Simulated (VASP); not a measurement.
## GaP: single point with PBEsol

The system is GaP.

```xyz
2
Lattice="0.0000 2.6776 2.6776 2.6776 0.0000 2.6776 2.6776 2.6776 0.0000" Properties=species:S:1:pos:R:3 pbc="T T T"
Ga    0.0000    0.0000    0.0000
P     4.0163    4.0163    4.0163
```

```yaml
Program: VASP 6.6.1
Task: single point
Functional: PBEsol
Potentials_or_basis: VASP PAW PBE potentials, release 64 (Ga_d, P)
Cutoff: 500 eV
k_mesh: 8 × 8 × 8
Occupations: gaussian, width 0.01 eV
Spin: no spin polarisation
```

| Property | Result |
| --- | --- |
| Pressure | 4.2 GPa |
| Band gap on the k mesh | 1.40 eV (least direct gap 2.19 eV) |

Levels at points of the mesh, in eV from the valence-band top:
| k point | band 5 | band 6 | band 7 | band 8 | band 9 | band 10 | band 11 | band 12 | band 13 | band 14 |
| --- | --- | --- | --- | --- | --- | --- | --- | --- | --- | --- |
| (0.00, 0.00, 0.00) | -14.53 | -12.94 | 0.00 | 0.00 | 0.00 | 2.19 | 3.81 | 3.81 | 3.81 | 8.80 |
| (0.50, 0.00, 0.00) | -14.52 | -10.67 | -7.01 | -1.21 | -1.21 | 1.75 | 4.63 | 4.63 | 8.17 | 11.13 |
| (0.50, 0.50, 0.00) | -14.50 | -9.68 | -7.07 | -2.90 | -2.90 | 1.40 | 1.66 | 10.95 | 10.95 | 11.58 |

Wall time 15 s on 1 thread of Intel Xeon 8259CL, with other jobs on the host, peak memory 0.16 GiB.

Caveat: the cell stands under pressure; the PAW data sets were made with another functional, which shifts forces and pressure a little. A k mesh can miss the band edges.
